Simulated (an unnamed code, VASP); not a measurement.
# Two plane-wave programs on Mg

```
CELL_PARAMETERS angstrom
3.06543 0.00000 0.00000
-1.53271 2.65474 0.00000
0.00000 0.00000 10.14710
ATOMIC_POSITIONS crystal
Mg 0.33333 0.66667 0.85705
Mg 0.66667 0.33333 0.14295
```

Alike in both runs: task relaxation of cell and atoms; functional PBE; k mesh 12 × 12 × 4; occupations gaussian, width 0.1 eV; no spin polarisation.

|  | VASP | unnamed code |
| --- | --- | --- |
| version | VASP 6.6.1 | unnamed code |
| potentials or method | VASP PAW PBE potentials, release 64 (Mg), cutoff 600 eV | scalar-relativistic, plane waves, PAW |
| valence electrons in the cell | 4 | 20 |

VASP gave:

* gap on the k mesh at the Fermi level, each at its own relaxed structure (eV): none
* relaxed volume (Å³/atom): 40.07
* relaxed cell length with the largest relative difference (Å): 9.648

Task: Estimate the unnamed code's values.

Result: gap on the k mesh at the Fermi level, each at its own relaxed structure (eV): none; relaxed volume (Å³/atom): 41.92; relaxed cell length with the largest relative difference (Å): 10.070.

A gap of «none» marks a metal or a gap that the smearing closes. VASP's potentials hold 4 valence electrons a cell and the unnamed code's 20, so a difference there can come from the potentials and not from the codes.

Time and hardware:

- unnamed code: 11 s of wall time on 2 threads of an Arm Neoverse V1, started by `dft run input.yaml --threads 2 --pin off --max-ram 5120MiB --backend cpu --events-out ev --progress --plain --runs-dir out`.

Each run was timed once on a shared host, so it is rough. The unnamed code's time covers its whole relaxation, of 5 steps. The unnamed code was a development build. These times show the scale of the cost.
